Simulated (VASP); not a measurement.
Set up this calculation in VASP 6.6.1, as the native input.

```
Task                   : single point
Functional             : PBE
Potentials or basis    : VASP PAW PBE potentials, release 64 (Sn_d, H)
Cutoff                 : 520 eV
k mesh                 : 6 × 6 × 4
Occupations            : gaussian, width 0.1 eV
Spin                   : no spin polarisation
Dipole correction      : no
Further INCAR settings : ALGO = Normal; EDIFF = 1e-06; NBANDS = 23
```

The structure of SnH lies in POSCAR:

```
SnH
1.0
    3.5654139301      0.0000000000      0.0000000000
    0.0000000000      3.5654139301      0.0000000000
    0.0000000000      0.0000000000      5.1076696169
Sn H
2 2
Direct
    0.0000000000      0.5000000000      0.2791603304
    0.5000000000      0.0000000000      0.7208396696
    0.0000000000      0.0000000000      0.0000000000
    0.5000000000      0.5000000000      0.0000000000
```

One way to write it, as run:

INCAR

```
SYSTEM = SnH
  ALGO = Normal
  EDIFF = 1E-6
  ENCUT = 520
  GGA = PE
  ISIF = 2
  ISMEAR = 0
  LASPH = .TRUE.
  LCHARG = .FALSE.
  LREAL = .FALSE.
  LWAVE = .FALSE.
  NBANDS = 23
  NELM = 100
  PREC = Accurate
  SIGMA = 0.1
```

KPOINTS

```
k-points
0
G
  6 6 4
  0 0 0
```

Potentials or basis: VASP PAW PBE potentials, release 64 (Sn_d, H).

Launch:

```bash
$ cat potpaw_PBE.64/Sn_d/POTCAR potpaw_PBE.64/H/POTCAR > POTCAR
$ mpirun -np 1 vasp_std > vasp.out
```

It gave:

```json
{"Pressure": "-0.1 GPa", "Largest force": "0.018 eV/Å", "Band gap on the k mesh": "zero (bands 15 and 16 overlap by 5.40 eV)"}
```

Caveat: spin-orbit coupling is left out, which moves the levels of the heavy elements.

It took 21 s on 1 thread of AMD EPYC 9R45 96-Core Processor (Zen 5), with other jobs on the host, peak memory 0.16 GiB.
